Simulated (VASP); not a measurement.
Wanted: the native input for a VASP 6.6.1 run.

| Property | Result |
| --- | --- |
| Task | single point |
| Functional | r2SCAN |
| Potentials or basis | VASP PAW PBE potentials, release 64 (Fe, B, S) |
| Cutoff | 520 eV |
| k mesh | 5 × 5 × 5 |
| Occupations | gaussian, width 0.0215 eV |
| Spin | no spin polarisation |
| Dipole correction | no |
| Further INCAR settings | ALGO = Normal; EDIFF = 1e-06; NBANDS = 47 |

FeBS4:

```
Fe B S
1.0
    -3.78157    3.78157    3.33240
     3.78157   -3.78157    3.33240
     3.78157    3.78157   -3.33240
Fe B S
2 2 8
Cartesian
  0.0000 5.6724 0.8331
  3.7816 -1.8908 2.4993
  0.0000 1.8908 2.4993
  3.7816 1.8908 0.8331
  0.0000 0.5385 1.3290
  5.1339 1.8908 -0.3372
  0.0000 3.2431 1.3290
  2.4293 1.8908 -0.3372
  3.7816 3.2431 2.0034
  1.3523 1.8908 3.6696
  3.7816 0.5385 2.0034
  -1.3523 1.8908 3.6696
```

These files were run (other wordings do the same):

POSCAR

```
FeBS4
1.0
   -3.7815701400      3.7815701400      3.3324025200
    3.7815701400     -3.7815701400      3.3324025200
    3.7815701400      3.7815701400     -3.3324025200
Fe B S
2 2 8
Direct
    0.8750000000      0.1250000000      0.7500000000
    0.1250000000      0.8750000000      0.2500000000
    0.6250000000      0.3750000000      0.2500000000
    0.3750000000      0.6250000000      0.7500000000
    0.2706000000      0.1994000000      0.0712000000
    0.1994000000      0.6282000000      0.9288000000
    0.6282000000      0.1994000000      0.4288000000
    0.1994000000      0.2706000000      0.5712000000
    0.7294000000      0.8006000000      0.9288000000
    0.8006000000      0.7294000000      0.4288000000
    0.3718000000      0.8006000000      0.5712000000
    0.8006000000      0.3718000000      0.0712000000
```

INCAR.step1

```
PREC = Accurate ; ENCUT = 520
ISMEAR = 0 ; SIGMA = 0.0215
LREAL = False ; LASPH = True
NELM = 100 ; NBANDS = 47
GGA = PE ; ALGO = Normal
EDIFF = 1E-4 ; LWAVE = True
LCHARG = False
```

INCAR.step2

```
PREC = Accurate ; ENCUT = 520
EDIFF = 1E-6 ; ISMEAR = 0
SIGMA = 0.0215 ; LREAL = False
LASPH = True ; NELM = 100
ALGO = Normal ; ISIF = 2
LWAVE = False ; LCHARG = True
METAGGA = R2SCAN ; LMIXTAU = True
LELF = True ; LVHAR = True
NBANDS = 47 ; ISTART = 1
```

KPOINTS

```
Automatic mesh
0
Gamma
  5 5 5
```

Potentials or basis: VASP PAW PBE potentials, release 64 (Fe, B, S).

Run with:

```sh
$ cat potpaw_PBE.64/Fe/POTCAR potpaw_PBE.64/B/POTCAR potpaw_PBE.64/S/POTCAR > POTCAR
$ cp INCAR.step1 INCAR
$ mpirun -np 1 vasp_std > vasp.out
$ cp INCAR.step2 INCAR
$ mpirun -np 1 vasp_std > vasp.out
```

Results of the run:

```yaml
Pressure: 2.9 GPa
Largest_force: 2.973 eV/Å
Band_gap_on_the_k_mesh: zero (bands 35 and 36 overlap by 0.54 eV)
```

Caveat: the PAW data sets were made with another functional, which shifts forces and pressure a little; the run has no spin polarisation.

Run time: 9.9 min on 1 thread of AMD EPYC 9R45 (Zen 5), with other jobs on the host, peak memory 0.4 GiB.
